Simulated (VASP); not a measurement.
**FeNi3 (Awaruite): single point with PBEsol**

The system is FeNi3 (Awaruite).

```
Ni Fe
1.0
     3.54500    0.00000    0.00000
     0.00000    3.54500    0.00000
     0.00000    0.00000    3.54500
Ni Fe
3 1
Direct
  0.50000 0.50000 0.00000
  0.50000 0.00000 0.50000
  0.00000 0.50000 0.50000
  0.00000 0.00000 0.00000
```

```json
{
  "Program": "VASP 6.6.1",
  "Task": "single point",
  "Functional": "PBEsol",
  "Potentials or basis": "VASP PAW PBE potentials, release 64 (Ni, Fe)",
  "Cutoff": "520 eV",
  "k mesh": "8 × 8 × 8",
  "Occupations": "fermi-dirac, width 0.05 eV",
  "Spin": "no spin polarisation"
}
```

The pressure is -17.3 GPa. The band gap on the k mesh is zero (band 19 reaches 8.69 eV, above the bottom of band 20 at 7.66 eV).

Levels at points of the mesh, in eV from the Fermi level:
```tsv
k point	band 17	band 18	band 19	band 20	band 21	band 22
(0.00, 0.00, 0.00)	0.32	0.32	0.63	0.63	0.63	2.53
(0.50, 0.00, 0.00)	-0.66	-0.60	-0.30	-0.05	-0.04	0.61
(0.50, 0.50, 0.00)	-0.96	-0.50	-0.40	-0.40	1.23	1.23
(0.50, 0.50, 0.50)	-0.15	-0.15	-0.15	0.29	0.29	0.29
```

Wall time 52 s on 1 thread of AMD EPYC 9755 128-Core Processor, with other jobs on the host, peak memory 0.14 GiB.

Caveat: the PAW data sets were made with another functional, which shifts forces and pressure a little; the run has no spin polarisation. Spin polarisation is off, so any magnetic state and its effect on volume and gap are missing.
